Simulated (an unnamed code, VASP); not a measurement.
## Ru in VASP and in the unnamed code

```
Ru
1.0
    -1.48008    1.48008    1.48008
     1.48008   -1.48008    1.48008
     1.48008    1.48008   -1.48008
Ru
1
Direct
  0.00000 0.00000 0.00000
```

Alike in both runs: task single point; functional LDA; k mesh 17 × 17 × 17; occupations fermi-dirac, width 0.1 eV; no spin polarisation.

|  | VASP | unnamed code |
| --- | --- | --- |
| version | VASP 6.6.1 | unnamed code |
| potentials or method | VASP PAW LDA potentials, release 64 (Ru_sv), cutoff 600 eV | plane waves (420 eV) with PAW, scalar-relativistic |
| valence electrons in the cell | 16 | 16 |

The unnamed code gave:

| Quantity | Value |
| --- | --- |
| pressure (GPa) | 15.0 |

Problem. Which values does VASP return?

Solution. Pressure (GPa): 15.6.

LDA's correlation is that of Perdew and Zunger in VASP and of Perdew and Wang (1992) in the unnamed code.

Cost of the runs:

- unnamed code: 1.3 s of wall time on 2 threads of an Arm Neoverse V1.

Each time is that of a single run on a host shared with other jobs, which can slow it. A run may also have computed things that aren't shown. The unnamed code was a development build.
